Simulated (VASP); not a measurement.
Al31SnAs32 (a cell with a defect), 64 atoms in the cell. The cell holds a defect, 64 atoms: a = 11.348 Å, b = 11.348 Å, c = 11.348 Å, α = 90.00°, β = 90.00°, γ = 90.00°. 

| Property | Result |
| --- | --- |
| Program | VASP 6.6.1 |
| Task | single point |
| Functional | PBEsol |
| Potentials or basis | VASP PAW PBE potentials, release 64 (Al, Sn_d, As) |
| Cutoff | 400 eV |
| k mesh | 1 × 1 × 1, shifted |
| Occupations | fermi-dirac, width 0.05 eV |
| Spin | no spin polarisation |
| Dipole correction | no |
| Charge | -1 |
| Further INCAR settings | LREAL = Auto; ALGO = Normal; EDIFF = 1e-06; NBANDS = 172; ISYM = 0; NELECT = 268.0 |

Potentials or basis: VASP PAW PBE potentials, release 64 (Al, Sn_d, As).

Command:

```sh
$ cat potpaw_PBE.64/Al/POTCAR potpaw_PBE.64/Sn_d/POTCAR potpaw_PBE.64/As/POTCAR > POTCAR
$ mpirun -np 1 vasp_std > vasp.out
```

Hardware: 1 thread of Intel(R) Xeon(R) Platinum 8259CL CPU @ 2.50GHz (Skylake/Cascade Lake), with other jobs on the host.

Problem. How long does it take, and how much memory?

Solution. It took 18 min on 1 thread of Intel(R) Xeon(R) Platinum 8259CL CPU @ 2.50GHz (Skylake/Cascade Lake) (shared host), peak memory 1.2 GiB. Counts: scf iterations 15, k points 4.
